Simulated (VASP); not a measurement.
Sr2C, 3 atoms in the cell. The structure is tetragonal, space group I4/mmm (No. 139). Conventional cell: a = 4.895 Å, b = 4.895 Å, c = 6.701 Å, α = 90.00°, β = 90.00°, γ = 90.00°. C (site symmetry 4/mmm) has 8 Sr at 2.97 Å within 3.9 Å. Within 3.9 Å of Sr (site symmetry -4m2) lie 4 C at 2.97 Å and 6 Sr at 3.35 to 3.46 Å.  This cell differs from its parent crystal: epitaxial xy strain +3.0%.

| Quantity | Value |
| --- | --- |
| Program | VASP 6.6.1 |
| Task | single point |
| Functional | r2SCAN |
| Potentials or basis | VASP PAW PBE potentials, release 64 (C, Sr_sv) |
| Cutoff | 660 eV |
| k mesh | 6 × 6 × 6 |
| Occupations | fermi-dirac, width 0.02 eV |
| Spin | no spin polarisation |
| Dipole correction | no |
| Further INCAR settings | ALGO = Normal; EDIFF = 1e-06; NBANDS = 19 |

Potentials or basis: VASP PAW PBE potentials, release 64 (C, Sr_sv).

Run with:

```bash
$ cat potpaw_PBE.64/C/POTCAR potpaw_PBE.64/Sr_sv/POTCAR > POTCAR
$ cp INCAR.step1 INCAR
$ mpirun -np 1 vasp_std > vasp.out
$ cp INCAR.step2 INCAR
$ mpirun -np 1 vasp_std > vasp.out
```

Hardware: 1 thread of Intel Xeon 8481C, on a shared host.

Estimate the wall time of this run.

It took 6.6 min on 1 thread of Intel Xeon 8481C (shared host), peak memory 0.3 GiB. Counts: k points 30.
